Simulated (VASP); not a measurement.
A run of VASP 6.6.1 is set up as follows.

Contents of INCAR:

```
SYSTEM = LiF
  PREC = Accurate
  ENCUT = 750
  EDIFF = 1E-6
  ISMEAR = 0
  SIGMA = 0.01
  LREAL = .FALSE.
  LASPH = .TRUE.
  NELM = 120
  ALGO = Normal
  ISIF = 2
  LWAVE = .FALSE.
  LCHARG = .FALSE.
  GGA = CA
  NBANDS = 12
  GGA_COMPAT = .FALSE.
```

File KPOINTS:

```
Automatic mesh
0
G
  10 10 10
  0 0 0
```

File POSCAR:

```
LiF
1.0
    0.0000000000      1.9544626793      1.9544626793
    1.9544626793      0.0000000000      1.9544626793
    1.9544626793      1.9544626793      0.0000000000
Li F
1 1
Direct
    0.0000000000      0.0000000000      0.0000000000
    0.5000000000      0.5000000000      0.5000000000
```

Potentials or basis: VASP PAW LDA potentials, release 64 (Li_sv, F).

Command:

```bash
$ cat potpaw_LDA.64/Li_sv/POTCAR potpaw_LDA.64/F/POTCAR > POTCAR
$ mpirun -np 1 vasp_std > vasp.out
```

**Question.** Predict the pressure.

**Answer.** -0.5 GPa.

**Question.** What does it give for the band gap on the k mesh?

**Answer.** 9.68 eV.

A k mesh can miss the band edges. As with any semilocal functional, this LDA gap is likely too small.

Time and hardware: the LDA single point behind this (2 atoms in its input) needed 18 s on one MPI rank of Intel Xeon 8481C. The host was shared with other jobs.
